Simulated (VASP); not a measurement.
# SbP (R-3m) in VASP: single point with PBE

Aim: the single point of SbP with PBE.

Program: VASP 6.6.1. These are calculated values, not measurements. Logs are shortened: lines on timing, memory, paths and dates and some standing lists are left out, and cuts for length are marked.

### Step 1. The cell of the first run

Symmetry: R-3m, No. 166, trigonal system. The conventional cell has a = 3.924 Å, b = 3.924 Å, c = 21.747 Å, α = 90.00°, β = 90.00°, γ = 120.00°. Sb (site symmetry 3m) has 3 P at 2.63 Å and 3 Sb at 3.50 Å within 3.5 Å. Within 3.5 Å of P (site symmetry 3m) lie 3 Sb at 2.63 Å and 3 P at 2.97 Å.

The cell was generated, and may not be a known phase.

### Step 2. Single point, PBE

Contents of INCAR:

```
SYSTEM = SbP
PREC     = Accurate       ! precision mode
ENCUT    = 500            ! plane-wave cutoff, eV
EDIFF    = 1E-6           ! SCF threshold, eV
ISMEAR   = 0              ! smearing method
SIGMA    = 0.2            ! smearing width, eV
LREAL    = .False.        ! projectors in reciprocal space
LASPH    = .True.         ! aspherical terms in the spheres
NELM     = 120            ! most SCF steps
ALGO     = Normal         ! electronic algorithm
ISIF     = 2              ! what is computed and relaxed
LWAVE    = .False.        ! write WAVECAR
LCHARG   = .False.        ! write CHGCAR
GGA      = PE             ! functional
NBANDS   = 18             ! bands
GGA_COMPAT= .False.
```

Contents of KPOINTS:

```
Automatic mesh
0
Gamma
  7 7 7
  0 0 0
```

Contents of POSCAR:

```
SbP
1.0
    1.9620768044      1.1328055712      7.2489399458
   -1.9620768044      1.1328055712      7.2489399458
    0.0000000000     -2.2656111424      7.2489399458
Sb P
2 2
Direct
    0.8945671256      0.8945671256      0.8945671256
    0.1054328744      0.1054328744      0.1054328744
    0.3774197696      0.3774197696      0.3774197696
    0.6225802304      0.6225802304      0.6225802304
```

Potentials or basis: VASP PAW PBE potentials, release 64 (Sb, P).

Started as:

```console
cat potpaw_PBE.64/Sb/POTCAR potpaw_PBE.64/P/POTCAR > POTCAR
mpirun -np 1 vasp_std > vasp.out
```

OUTCAR:

```text
SYSTEM = SbP
   PREC = Accurate
   ENCUT = 500
   EDIFF = 1E-6
   ISMEAR = 0
   LREAL = .False.
   LASPH = .True.
   NELM = 120
   ISIF = 2
   GGA = PE

 ion  position               nearest neighbor table
   1  0.895  0.895  0.895-   4 2.63   4 2.63   4 2.63   2 3.50   2 3.50   2 3.50
   2  0.105  0.105  0.105-   3 2.63   3 2.63   3 2.63   1 3.50   1 3.50   1 3.50
   3  0.377  0.377  0.377-   2 2.63   2 2.63   2 2.63
   4  0.623  0.623  0.623-   1 2.63   1 2.63   1 2.63

  LATTYP: Found a trigonal (rhomboedric) cell.
 ALAT       =     7.5947431942
 COS(alpha) =     0.8665139703

  Lattice vectors:

 A1 = (   1.9620768044,   1.1328055712,   7.2489399458)
 A2 = (  -1.9620768044,   1.1328055712,   7.2489399458)
 A3 = (   0.0000000000,  -2.2656111424,   7.2489399458)

Analysis of symmetry for initial positions (statically):
=====================================================================
 Subroutine PRICEL returns:
 Original cell was already a primitive cell.

 Routine SETGRP: Setting up the symmetry group for a
 trigonal (rhombohedral) supercell.

 Subroutine GETGRP returns: Found 12 space group operations
 (whereof 12 operations were pure point group operations)
 out of a pool of 12 trial point group operations.

The static configuration has the point symmetry D_3d.

Analysis of symmetry for dynamics (positions and initial velocities):
=====================================================================
 Subroutine PRICEL returns:
 Original cell was already a primitive cell.

 Routine SETGRP: Setting up the symmetry group for a
 trigonal (rhombohedral) supercell.

 Subroutine GETGRP returns: Found 12 space group operations
 (whereof 12 operations were pure point group operations)
 out of a pool of 12 trial point group operations.

The dynamic configuration has the point symmetry D_3d.

 Subroutine INISYM returns: Found 12 space group operations
 (whereof 12 operations are pure point group operations),
 and found     1 'primitive' translations

----------------------------------------------------------------------------------------

                                     Primitive cell

  volume of cell :      96.6712

  direct lattice vectors                    reciprocal lattice vectors
     1.962076804  1.132805571  7.248939946     0.254832022  0.147127337  0.045983735
    -1.962076804  1.132805571  7.248939946    -0.254832022  0.147127337  0.045983735
     0.000000000 -2.265611142  7.248939946     0.000000000 -0.294254673  0.045983735

  length of vectors
     7.594743194  7.594743194  7.594743194     0.297825984  0.297825984  0.297825984

  position of ions in fractional coordinates (direct lattice)
     0.894567126  0.894567126  0.894567126
     0.105432874  0.105432874  0.105432874
     0.377419770  0.377419770  0.377419770
     0.622580230  0.622580230  0.622580230

  ion indices of the primitive-cell ions
   primitive index   ion index
                 1           1
                 2           2
                 3           3
                 4           4

----------------------------------------------------------------------------------------

 KPOINTS: Automatic mesh

Automatic generation of k-mesh.
 Grid dimensions read from file:
 generate k-points for:    7    7    7

 Generating k-lattice:

  Cartesian coordinates                     Fractional coordinates (reciprocal lattice)
     0.036404575  0.021018191  0.006569105     0.142857143  0.000000000 -0.000000000
    -0.036404575  0.021018191  0.006569105     0.000000000  0.142857143 -0.000000000
     0.000000000 -0.042036382  0.006569105    -0.000000000 -0.000000000  0.142857143

  Length of vectors
     0.042546569  0.042546569  0.042546569

  Shift w.r.t. Gamma in fractional coordinates (k-lattice)
     0.000000000  0.000000000  0.000000000

 Subroutine IBZKPT returns following result:
 ===========================================

 Found     44 irreducible k-points:

 Following reciprocal coordinates:
            Coordinates               Weight
  0.000000  0.000000  0.000000      1.000000
  0.142857 -0.000000  0.000000      6.000000
  0.285714 -0.000000  0.000000      6.000000
  0.428571 -0.000000  0.000000      6.000000
  0.142857  0.142857  0.000000      6.000000
  0.285714  0.142857  0.000000     12.000000
[... 16 lines left out ...]
  0.285714  0.285714  0.142857      6.000000
  0.428571  0.285714  0.142857     12.000000
 [... further k-points ...]
   k-points           NKPTS =     44   k-points in BZ     NKDIM =     44   number of bands    NBANDS=     18
   number of dos      NEDOS =    301   number of ions     NIONS =      4
   total plane-waves  NPLWV = 175616
   dimension x,y,z NGX =    56 NGY =   56 NGZ =   56
   dimension x,y,z NGXF=   112 NGYF=  112 NGZF=  112
   ions per type =               2   2
   NGX,Y,Z   is equivalent  to a cutoff of  12.26, 12.26, 12.26 a.u.
   NGXF,Y,Z  is equivalent  to a cutoff of  24.52, 24.52, 24.52 a.u.
 SYSTEM =  SbP
   PREC   = accura    normal or accurate (medium, high low for compatibility)
   ISTART =      0    job   : 0-new  1-cont  2-samecut
   ICHARG =      2    charge: 1-file 2-atom 10-const
   ISPIN  =      1    spin polarized calculation?
   LNONCOLLINEAR =      F non collinear calculations
   LSORBIT =      F    spin-orbit coupling
   LASPH  =      T    aspherical Exc in radial PAW
   ENCUT  =  500.0 eV  36.75 Ry    6.06 a.u.  13.85 13.85 13.85*2*pi/ulx,y,z
   NELM   =    120;   NELMIN=  2; NELMDL= -5     # of ELM steps
   EDIFF  = 0.1E-05   stopping-criterion for ELM
   LREAL  =      F    real-space projection
   EDIFFG = 0.1E-04   stopping-criterion for IOM
   NSW    =      0    number of steps for IOM
   IBRION =     -1    ionic relax: 0-MD 1-quasi-New 2-CG
   NFREE  =      0    steps in history (QN), initial steepest desc. (CG)
   ISIF   =      2    stress and relaxation
   ISYM   =      2    0-nonsym 1-usesym 2-fastsym
   POTIM  = 0.5000    time-step for ionic-motion
   TEBEG  =    0.0;   TEEND  =   0.0 temperature during run
   PSTRESS=    0.0 pullay stress
   NELECT =      20.0000    total number of electrons
   NUPDOWN=      -1.0000    fix difference up-down
   EMIN   =  10.00;   EMAX   =-10.00  energy-range for DOS
   EFERMI =   0.00;   METHOD = LEGACY
   ISMEAR =     0;   SIGMA  =   0.20  broadening in eV -4-tet -1-fermi 0-gaus
   EFERMI_NEDOS =   21; number of points for ismear=-14 and -15
   IALGO  =     38    algorithm
   IMIX   =      4    mixing-type and parameters
     AMIX     =   0.40;   BMIX     =  1.00
     AMIX_MAG =   1.60;   BMIX_MAG =  1.00
  volume/ion in A,a.u.               =      24.17       163.09
  Fermi-wavevector in a.u.,A,eV,Ry     =   0.968246  1.829720 12.755471  0.937501
  Thomas-Fermi vector in A             =   2.098200
   LORBIT       =      0    0 simple, 1 ext, 2 COOP (PROOUT), +10 PAW based schemes
   GGA     = PE    functional components
   LHFCALC =     F    Hartree Fock is set to
   AEXX    =    0.0000 exact exchange contribution
   IVDW    =     0    specifies the selected vdW correction
   LEPSILON=     F    determine dielectric tensor
   LRPA    =     F    only Hartree local field effects (RPA)
 non-spin polarized calculation
 Gauss-broadening in eV      SIGMA  =   0.20
  energy-cutoff  :      500.00
  volume of cell :       96.67
 maximum number of plane-waves:      2473
   NGX = 27   NGY = 27   NGZ = 27

 number of electron      20.0000001 magnetization

 Free energy of the ion-electron system (eV)
  ---------------------------------------------------
  ext. energy  EPLUGINS =         0.00000000
  ---------------------------------------------------
  free energy    TOTEN  =       -18.60733592 eV

  energy without entropy =      -18.59616004  energy(sigma->0) =      -18.60174798

 E-fermi :   7.3755     XC(G=0):  -9.7976

 val. band max:        7.1335789072   @ k =  -0.4286  -0.4286   0.2857
 cond. band min:       7.3780682993   @ k =   0.4286   0.4286   0.0000
 fundamental gap:      0.2444893921
 Fermi energy:         7.3754798454

 k-point     1 :       0.0000    0.0000    0.0000
  band No.  band energies     occupation
      1      -6.5980      2.00000
      2      -5.1358      2.00000
      3      -1.8777      2.00000
      4       2.3896      2.00000
      5       4.8601      2.00000
      6       5.0812      2.00000
[... 10 lines left out ...]
     17      13.1404      0.00000
     18      13.1404      0.00000

 k-point     2 :       0.1429   -0.0000    0.0000
  band No.  band energies     occupation
      1      -6.3575      2.00000
      2      -4.9332      2.00000
      3      -1.7174      2.00000
      4       1.5616      2.00000
      5       3.5747      2.00000
      6       4.5904      2.00000
[... 10 lines left out ...]
     17      12.2434      0.00000
     18      13.1963      0.00000

 k-point     3 :       0.2857   -0.0000    0.0000
  band No.  band energies     occupation
      1      -5.6539      2.00000
      2      -4.3613      2.00000
      3      -1.5770      2.00000
      4       0.0324      2.00000
      5       1.7885      2.00000
      6       3.9055      2.00000
[... 10 lines left out ...]
     17      12.2984      0.00000
     18      13.0512      0.00000

 k-point     4 :       0.4286   -0.0000    0.0000
  band No.  band energies     occupation
      1      -4.5901      2.00000
      2      -3.7852      2.00000
      3      -2.1334      2.00000
      4      -1.4214      2.00000
      5       1.8970      2.00000
      6       3.4885      2.00000
[... 375 lines left out ...]
      4      -0.1875      2.00000
      5       1.7829      2.00000
      6       3.8400      2.00000
[... 10 lines left out ...]
     17      12.2606      0.00000
     18      12.5598      0.00000

 k-point    23 :       0.2857    0.2857    0.1429
  band No.  band energies     occupation
      1      -6.2626      2.00000
      2      -5.1646      2.00000
      3      -1.2369      2.00000
      4       1.0253      2.00000
      5       3.8096      2.00000
      6       4.2941      2.00000
[... 10 lines left out ...]
     17      12.6224      0.00000
     18      12.9750      0.00000

 k-point    24 :       0.4286    0.2857    0.1429
  band No.  band energies     occupation
      1      -5.7639      2.00000
      2      -4.8126      2.00000
      3      -1.0497      2.00000
      4       0.1440      2.00000
      5       2.4953      2.00000
      6       3.6414      2.00000
[... 10 lines left out ...]
     17      11.9339      0.00000
     18      12.9246      0.00000

 [... further k-points ...]

------------------------ aborting loop because EDIFF is reached ----------------------------------------

  FORCE on cell =-STRESS in cart. coord.  units (eV):
  Direction    XX          YY          ZZ          XY          YZ          ZX
  --------------------------------------------------------------------------------------
  -------------------------------------------------------------------------------------
  Total        0.4567837      0.4567837      0.1400319      0.0000000     -0.0000000      0.0000000
  in kB        7.5704917      7.5704917      2.3208143      0.0000000     -0.0000000      0.0000000
  external PRESSURE =       5.8205992 kB  Pullay stress =       0.0000000 kB

 VOLUME and BASIS-vectors are now :
 -----------------------------------------------------------------------------
  energy-cutoff  :      500.00
  volume of cell :       96.67
      direct lattice vectors                 reciprocal lattice vectors
     1.962076804  1.132805571  7.248939946     0.254832022  0.147127337  0.045983735
    -1.962076804  1.132805571  7.248939946    -0.254832022  0.147127337  0.045983735
     0.000000000 -2.265611142  7.248939946     0.000000000 -0.294254673  0.045983735

 POSITION                                       TOTAL-FORCE (eV/Angst)
 -----------------------------------------------------------------------------------
      0.00000      0.00000     19.45399         0.000000      0.000000      0.000609
      0.00000      0.00000      2.29283         0.000000      0.000000     -0.000609
      0.00000      0.00000      8.20768         0.000000     -0.000000     -0.094450
      0.00000      0.00000     13.53914         0.000000      0.000000      0.094450
 -----------------------------------------------------------------------------------
    total drift:                                0.000000      0.000000     -0.000000

  FREE ENERGIE OF THE ION-ELECTRON SYSTEM (eV)
  ---------------------------------------------------
  free  energy   TOTEN  =       -18.6073359200 eV

  energy  without entropy=      -18.5961600376  energy(sigma->0) =      -18.60174798
```

Run time: 2.2 min. Hardware: 1 thread of Intel Xeon 8481C, shared host; peak memory 0.42 GiB.

Results:

```yaml
Free_energy: -18.6073 eV
Pressure: 0.6 GPa
Largest_force: 0.094 eV/Å
Band_gap_on_the_k_mesh: zero (bands 10 and 11 overlap by 0.05 eV)
```

Forces on the atoms (eV/Å):
```
Sb   0.000  0.000  0.001
Sb   0.000  0.000 -0.001
P    0.000  0.000 -0.094
P    0.000  0.000  0.094
```

Stress tensor (GPa, compression positive):
```
0.76 0.00 0.00
0.00 0.76 0.00
0.00 0.00 0.23
```

Caveat: semilocal functionals underestimate gaps, and a narrow one can read as zero; spin-orbit coupling is left out, which moves the levels of the heavy elements.

The gap in the log of VASP goes by the Fermi energy; the results here count the filled bands.